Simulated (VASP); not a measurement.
The system is Be.

```
Be
1.0
     2.28660    0.00000    0.00000
    -1.14330    1.98025    0.00000
     0.00000    0.00000    3.58330
Be
2
Direct
  0.33333 0.66667 0.25000
  0.66667 0.33333 0.75000
```

* Program: VASP 6.6.1
* Task: relaxation of cell and atoms
* Functional: LDA
* Potentials or basis: VASP PAW LDA potentials, release 64 (Be)
* Cutoff: 600 eV
* k mesh: 16 × 16 × 9
* Occupations: fermi-dirac, width 0.1 eV
* Spin: no spin polarisation

At the start: pressure -8.0 GPa; volume 8.11 Å³/atom.

Q: How do energy, volume and symmetry change on relaxing?

A: Over 6 steps the energy falls by 14.0 meV/atom and the volume is 7.57 Å³/atom (-6.7 %); space group P6_3/mmc (No. 194, to 0.1 Å) before and after.

The path:
| step | energy change (eV) | largest force (eV/Å) | pressure (GPa) | volume (Å³) |
| --- | --- | --- | --- | --- |
| 1 | 0.0000 | 0.0000 | -7.98 | 16.23 |
| 2 | -0.0275 | 0.0000 | -1.17 | 15.29 |
| 3 | -0.0280 | 0.0000 | -0.03 | 15.16 |
| 4 | -0.0280 | 0.0000 | 0.15 | 15.14 |
| 5 | -0.0281 | 0.0000 | 0.15 | 15.14 |
| 6 | -0.0281 | 0.0000 | 0.15 | 15.14 |

Final structure:
```
CELL_PARAMETERS angstrom
2.23114 0.00000 0.00000
-1.11557 1.93223 0.00000
0.00000 0.00000 3.51077
ATOMIC_POSITIONS crystal
Be 0.33333 0.66667 0.25000
Be 0.66667 0.33333 0.75000
```

The LDA cell relaxation behind this (2 atoms in its input) took 28 s of wall time on one MPI rank of Intel Xeon (Emerald Rapids). Command: `mpirun -np 1 vasp_std > vasp.out`. The host was shared, so the time is rough.
